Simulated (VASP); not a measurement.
Runs of VASP 6.6.1 on Pt. The structure is that of space group Fm-3m (No. 225), or close to it. The cells are those of the table. 

```csv
task,cell,gap on the mesh (eV),pressure (GPa)
single point,"a = 2.753 Å, angles 60.0°, 1 atom",none,(a)
single point,"a = 2.780 Å, angles 60.0°, 1 atom",none,-7.7
single point,"a = 2.807 Å, angles 60.0°, 1 atom",none,-14.7
relaxation of cell and atoms,"relaxed from a = 2.752 Å, angles 60.0°, 1 atom",none,0.0
single point,"a = 2.725 Å, angles 60.0°, 1 atom",none,11.1
```

Alike in all rows: level LDA; potentials or basis VASP PAW LDA potentials, release 64 (Pt); no spin polarisation; k mesh 18 × 18 × 18; cutoff (eV) 500; smearing gaussian 0.1 eV.

**Question.** Estimate the missing entries.

**Answer.** (a) 0.8.

Caveats: spin-orbit coupling is left out, which moves the levels of the heavy elements; the cell stands under tension (at least some runs); the cell stands under pressure (at least some runs).

A k mesh can miss the band edges, and the runs leave out spin-orbit coupling on Pt.

A gap of «none» marks levels without a gap at the run's occupations.

Wall times: LDA single point (4 runs), 8.4 to 36 s each; LDA cell relaxation, 33 s. They ran on one MPI rank of Intel Xeon 8481C. Launch command: `mpirun -np 1 vasp_std > vasp.out`. The times give a sense of scale, and aren't a controlled comparison. The hosts were shared with other jobs.
